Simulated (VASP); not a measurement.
Here is a VASP 6.6.1 calculation.

File INCAR:

```
SYSTEM = HfN
PREC = Accurate ; ENCUT = 600
EDIFF = 1E-6 ; ISMEAR = 0
SIGMA = 0.1 ; LREAL = .FALSE.
LASPH = .TRUE. ; NELM = 120
ALGO = Normal ; ISIF = 2
LWAVE = .FALSE. ; LCHARG = .FALSE.
GGA = PE ; NBANDS = 14
GGA_COMPAT = .FALSE.
```

Contents of KPOINTS:

```
Automatic mesh
0
G
  16 16 16
  0 0 0
```

Contents of POSCAR:

```
HfN
1.0
    0.0000000000      2.2500000000      2.2500000000
    2.2500000000      0.0000000000      2.2500000000
    2.2500000000      2.2500000000      0.0000000000
Hf N
1 1
Direct
    0.0000000000      0.0000000000      0.0000000000
    0.5000000000      0.5000000000      0.5000000000
```

Potentials or basis: VASP PAW PBE potentials, release 64 (Hf_pv, N).

Run with:

```bash
$ cat potpaw_PBE.64/Hf_pv/POTCAR potpaw_PBE.64/N/POTCAR > POTCAR
$ mpirun -np 1 vasp_std > vasp.out
```

(1) Estimate the pressure.

(2) Estimate the band gap on the k mesh.

Results:

(1) 6.4 GPa.

(2) zero (an odd number of electrons rules out a gap without spin polarisation).

Caveat: the cell stands under pressure; spin-orbit coupling is left out, which moves the levels of the heavy elements; an odd number of electrons without spin polarisation forces a metal; a magnetic or distorted state may lie lower.

The PBE single point behind this (2 atoms in its input) took 51 s of wall time on one MPI rank of Intel Xeon 8481C. The host was shared, so the time is rough.
